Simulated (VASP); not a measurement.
**TaC: relaxation of cell and atoms with r2SCAN**

The system is TaC.

```
CELL_PARAMETERS angstrom
0.00000 2.23116 2.23116
2.23116 0.00000 2.23116
2.23116 2.23116 0.00000
ATOMIC_POSITIONS crystal
Ta 0.00000 0.00000 0.00000
C 0.50000 0.50000 0.50000
```

```json
{
 "Program": "VASP 6.6.1",
 "Task": "relaxation of cell and atoms",
 "Functional": "r2SCAN",
 "Potentials or basis": "VASP PAW PBE potentials, release 64 (Ta_pv, C)",
 "Cutoff": "660 eV",
 "k mesh": "16 × 16 × 16",
 "Occupations": "gaussian, width 0.1 eV",
 "Spin": "no spin polarisation",
 "Dipole correction": "no",
 "Further INCAR settings": "ALGO = Normal; EDIFF = 1e-07; IBRION = 2; EDIFFG = -0.01; NSW = 80; ISIF = 3"
}
```

```
Relaxed volume                        : 11.14 Å³/atom
Relaxed cell                          : a = 3.159 Å, b = 3.159 Å, c = 3.159 Å, α = 60.00°, β = 60.00°, γ = 60.00°
Space group after relaxing (to 0.1 Å) : Fm-3m (No. 225)
Energy gained by relaxing             : 0.1 meV/atom
Ionic steps                           : 3
Pressure after relaxing               : 0.0 GPa
Band gap on the k mesh                : zero (an odd number of electrons rules out a gap without spin polarisation)
```

Step by step:
```
step  energy change (eV)  largest force (eV/Å)  pressure (GPa)  volume (Å³)
   1              0.0000                0.0000            1.04        22.21
   2              0.0011                0.0000           -2.45        22.45
   3             -0.0002                0.0000            0.01        22.28
```

Final structure:
```
Ta C
1.0
     0.00000    2.23340    2.23340
     2.23340    0.00000    2.23340
     2.23340    2.23340    0.00000
Ta C
1 1
Direct
  0.00000 0.00000 0.00000
  0.50000 0.50000 0.50000
```

Levels at points of the mesh, in eV from the Fermi level:
```
           k point  band 6  band 7  band 8  band 9  band 10  band 11
(0.00, 0.00, 0.00)   -1.32   -1.32   -0.59   -0.59    -0.59     0.61
(0.50, 0.00, 0.00)   -5.78   -5.78    2.82    2.82     3.89     5.72
(0.50, 0.50, 0.00)   -4.58   -1.98   -1.98    2.59     4.19     4.19
```

Run time: 6.8 min on 1 thread of Oxide Virtual Turin-like Processor (shared host), peak memory 0.19 GiB.

Caveat: the PAW data sets were made with another functional, which shifts forces and pressure a little; spin-orbit coupling is left out, which moves the levels of the heavy elements; an odd number of electrons without spin polarisation forces a metal; a magnetic or distorted state may lie lower.
